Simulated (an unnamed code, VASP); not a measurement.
## One calculation of Ge, two programs

```
Ge
1.0
     1.38261   -2.51950    0.00000
     1.38261    2.51950    0.00000
     0.00000    0.00000    2.53702
Ge
1
Direct
  0.50000 0.50000 0.00000
```

Change from the starting cell: strain -0.0400 x Voigt [0, 0, 1, 0, 0, 0], atoms carried along.

Alike in both runs: task single point; functional PBEsol; k mesh 24 × 24 × 22; occupations gaussian, width 0.15 eV; no spin polarisation.

|  | VASP | unnamed code |
| --- | --- | --- |
| version | VASP 6.6.1 | unnamed code |
| potentials or method | VASP PAW PBE potentials, release 64 (Ge_d) | scalar-relativistic, plane waves, PAW |
| plane-wave cutoff (eV) | 520 | 420 |
| valence electrons in the cell | 14 | 14 |

```csv
,VASP,unnamed code,unnamed code less VASP
gap on the k mesh at the Fermi level (eV),none,none,-
pressure (GPa),3.5,3.7,+0.16
"traceless stress, the component that is largest in VASP (GPa)",6.01,6.08,+0.071
```

VASP's potentials were made for PBE, not for PBEsol. A gap of «none» marks a metal or a gap that the smearing closes. With one functional, cell and mesh, what is left measures potentials, basis and numerics.

Time and hardware:

|  | VASP | unnamed code |
| --- | --- | --- |
| wall time | not given | 17 s |
| run on | 1 core | 1 thread |
| processor | Intel Xeon Platinum 8259CL (Skylake/Cascade Lake) | Arm Neoverse V2 |
| launch command | `mpirun -np 1 vasp_std > vasp.out` | `dft run input.yaml --threads 1 --pin off --max-ram 2560MiB --backend cpu --events-out ev --progress --plain --runs-dir out` |

Each run was timed once on a shared host, so it is rough. A time includes anything else that the run computed. The unnamed code was a development build.
